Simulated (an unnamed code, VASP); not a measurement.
**One calculation of BeAu3, two programs**

POSCAR

```
BeAu3
1.0
    4.0050126420      0.0000000000      0.0000000000
    0.0000000000      4.0050126420      0.0000000000
    0.0000000000      0.0000000000      4.0050126420
Be Au
1 3
Direct
    0.0082800000      0.0082200000      0.0159900000
    0.0107900000      0.4922200000      0.4986800000
    0.4864400000      0.0000200000      0.4732900000
    0.4817100000      0.4784800000      0.0190700000
```

Contents of INCAR.step1:

```
ALGO = Normal
EDIFF = 1E-4
ENCUT = 520
GGA = PE
ISMEAR = 1
LASPH = T
LCHARG = F
LREAL = F
LWAVE = T
NBANDS = 26
NELM = 80
PREC = Accurate
SIGMA = 0.1
```

The input INCAR.step2:

```
ALGO = Normal
EDIFF = 1E-6
ENCUT = 520
ISIF = 2
ISMEAR = 1
ISTART = 1
LASPH = T
LCHARG = F
LMIXTAU = T
LREAL = F
LWAVE = F
METAGGA = R2SCAN
NBANDS = 26
NELM = 80
PREC = Accurate
SIGMA = 0.1
```

File KPOINTS:

```
k-points
0
Gamma
  4 4 4
```

Input for the unnamed code:

```yaml
crystal:
  lattice:
    - [4.005012641969664, 0.0, 0.0]
    - [0.0, 4.005012641969664, 0.0]
    - [0.0, 0.0, 4.005012641969664]
  atoms:
    - { symbol: Be, position: [0.00828, 0.00822, 0.01599] }
    - { symbol: Au, position: [0.01079, 0.49222, 0.49868] }
    - { symbol: Au, position: [0.48644, 2.0e-05, 0.47329] }
    - { symbol: Au, position: [0.48171, 0.47848, 0.01907] }
basis:
  ecutwfc: 650.0
  xc_grid: 2
kpoints:
  mp_grid:
    grid: [4, 4, 4]
hamiltonian:
  xc: r2scan
scf:
  convergence:
    dr2_threshold: 1.0e-09
  occupations:
    method: methfessel_paxton
output:
  forces: true
  stress: true
```

Alike in both runs: task single point; functional r2SCAN; k mesh 4 × 4 × 4; no spin polarisation.

|  | VASP | unnamed code |
| --- | --- | --- |
| version | VASP 6.6.1 | unnamed code |
| potentials or method | VASP PAW PBE potentials, release 64 (Be, Au), cutoff 520 eV | plane waves, PAW |
| occupations | methfessel-paxton of order 1, width 0.1 eV | methfessel-paxton of order 1 |
| valence electrons in the cell | 35 | 59 |

```csv
,VASP,unnamed code,unnamed code less VASP
pressure (GPa),-0.5,-0.7,-0.16
"traceless stress, the component that is largest in VASP (GPa)",-1.46,-1.45,+0.004
rms of the force components (eV/Å),0.810,0.803,-0.0073
```

VASP's potentials were made for PBE, not for r2SCAN. Atom by atom the forces differ by 0.008 eV/Å (rms over components). VASP's potentials hold 35 valence electrons a cell and the unnamed code's 59, so a difference there can come from the potentials and not from the codes. The unnamed code's warnings: stress scf threshold loose.

The k mesh is coarse, so the values compare programs but aren't converged. Neither program's run includes spin-orbit coupling.
